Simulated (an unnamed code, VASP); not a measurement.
**One calculation of CdS, two programs**

```
Cd S
1.0
     3.92056    0.00000    0.00000
    -1.96028    3.39530    0.00000
     0.00000    0.00000    6.36952
Cd S
2 2
Direct
  0.33333 0.66667 0.99917
  0.66667 0.33333 0.49917
  0.33333 0.66667 0.37583
  0.66667 0.33333 0.87583
```

Change from the starting cell: hydrostatic strain -5.9%.

Alike in both runs: task single point; functional r2SCAN; k mesh 12 × 12 × 4; no spin polarisation.

```csv
,VASP,unnamed code
version,VASP 6.6.1,unnamed code
potentials or method,"VASP PAW PBE potentials, release 64 (Cd, S)","plane waves, PAW"
plane-wave cutoff (eV),520,500
occupations,"gaussian, width 0.01 eV",fixed
valence electrons in the cell,36,52
```

VASP gave:

```
gap on the k mesh at the Fermi level (eV)                     : 2.06
pressure (GPa)                                                : 17.0
traceless stress, the component that is largest in VASP (GPa) : 0.16
```

Question: What did the unnamed code give for the same quantities?

Answer: gap on the k mesh at the Fermi level (eV): 2.05; pressure (GPa): 16.3; traceless stress, the component that is largest in VASP (GPa): 0.14.

VASP's potentials were made for PBE, not for r2SCAN. VASP's potentials hold 36 valence electrons a cell and the unnamed code's 52, so a difference there can come from the potentials and not from the codes.
